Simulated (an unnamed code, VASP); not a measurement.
Two plane-wave programs on TlPb2

```xyz
3
Lattice="-2.0970 2.0970 5.4149 2.0970 -2.0970 5.4149 2.0970 2.0970 -5.4149" Properties=species:S:1:pos:R:3 pbc="T T T"
Tl    0.0000    0.0000    0.0000
Pb    0.0000    0.0000    7.2429
Pb    0.0000    0.0000    3.5868
```

Alike in both runs: functional PBE; k mesh 16 × 16 × 16; occupations gaussian, width 0.1 eV; no spin polarisation.

The unnamed code relaxed the structure, and its values are those at the end. VASP's run is a single point on that final structure, the one shown.

|  | VASP | unnamed code |
| --- | --- | --- |
| version | VASP 6.6.1 | unnamed code |
| potentials or method | VASP PAW PBE potentials, release 64 (Tl_d, Pb_d) | scalar-relativistic, plane waves, PAW |
| plane-wave cutoff (eV) | 520 | 420 |
| valence electrons in the cell | 41 | 41 |

|  | VASP | unnamed code | unnamed code less VASP |
| --- | --- | --- | --- |
| gap on the k mesh at the Fermi level (eV) | none | none | - |
| pressure (GPa) | -0.1 | 0.0 | +0.05 |

A gap of «none» marks a metal or a gap that the smearing closes.

Neither program's run includes spin-orbit coupling.

Time and hardware:

- unnamed code: 104 s of wall time on 1 thread of an Arm Neoverse V2, started by `dft run input.yaml --threads 1 --pin off --max-ram 2560MiB --backend cpu --events-out ev --progress --plain --runs-dir out`.

Each run was timed once on a shared host, so it is rough. The unnamed code's time covers its whole relaxation, of 2 steps. The unnamed code was a development build. These times show the scale of the cost.
